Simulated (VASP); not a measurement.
Set up this calculation in VASP 6.6.1, as the native input.

* Task: single point
* Functional: PBE
* Dispersion: D3(BJ)
* Potentials or basis: VASP PAW PBE potentials, release 64 (Al)
* Cutoff: 520 eV
* k mesh: 6 × 6 × 1
* Occupations: gaussian, width 0.1 eV
* Spin: no spin polarisation
* Dipole correction: yes
* Further INCAR settings: LREAL = Auto; ALGO = Normal; EDIFF = 1e-06; NBANDS = 40

The structure of Al lies in POSCAR:

```
Al
1.0
    5.6324246408      0.0000000000      0.0000000000
   -2.8162123204      4.8778228238      0.0000000000
    0.0000000000      0.0000000000     25.8982831923
Al
17
Direct
    0.3333332566      0.1666665702      0.3282070837
    0.3333333454      0.6666666907      0.3282070837
    0.8333331998      0.1666665702      0.3282070837
    0.8333332885      0.6666666907      0.3282070837
    0.6666666158      0.3333333454      0.4169939729
    0.6666666020      0.8333332609      0.4169939729
    0.1666666727      0.3333333454      0.4169939729
    0.1666666589      0.8333332609      0.4169939729
    0.0024054553      0.5012035263      0.5035449224
    0.0001379018      0.0000694982      0.5031621171
    0.4990383614      0.5012377629      0.5035377018
    0.4990381283     -0.0021981118      0.5035376246
    0.3334165741      0.6667085127      0.5942368413
    0.3445412502      0.1722713248      0.5904001391
    0.8280958281      0.6559680652      0.5904416091
    0.8280947741      0.1721302783      0.5904413002
    0.0007817946      0.0003946433      0.6702763991
```

The input as run:

INCAR

```
SYSTEM = Al
  ALGO = Normal
  DIPOL = 0.5 0.5 0.472
  EDIFF = 1E-6
  ENCUT = 520
  GGA = PE
  IDIPOL = 3
  ISIF = 2
  ISMEAR = 0
  IVDW = 12
  LASPH = .TRUE.
  LCHARG = .FALSE.
  LDIPOL = .TRUE.
  LREAL = Auto
  LWAVE = .FALSE.
  NBANDS = 40
  NELM = 60
  PREC = Accurate
  SIGMA = 0.1
```

KPOINTS

```
k-points
0
G
  6 6 1
  0 0 0
```

Potentials or basis: VASP PAW PBE potentials, release 64 (Al).

The run is started by

```sh
$ cat potpaw_PBE.64/Al/POTCAR > POTCAR
$ mpirun -np 1 vasp_std > vasp.out
```

Results of the run:

- Largest force: 0.125 eV/Å
- Band gap on the k mesh: zero (an odd number of electrons rules out a gap without spin polarisation)
- Dispersion energy per atom: -0.268 eV

Wall time 28 min on 1 thread of AMD EPYC 7R13 (shared host), peak memory 0.76 GiB.
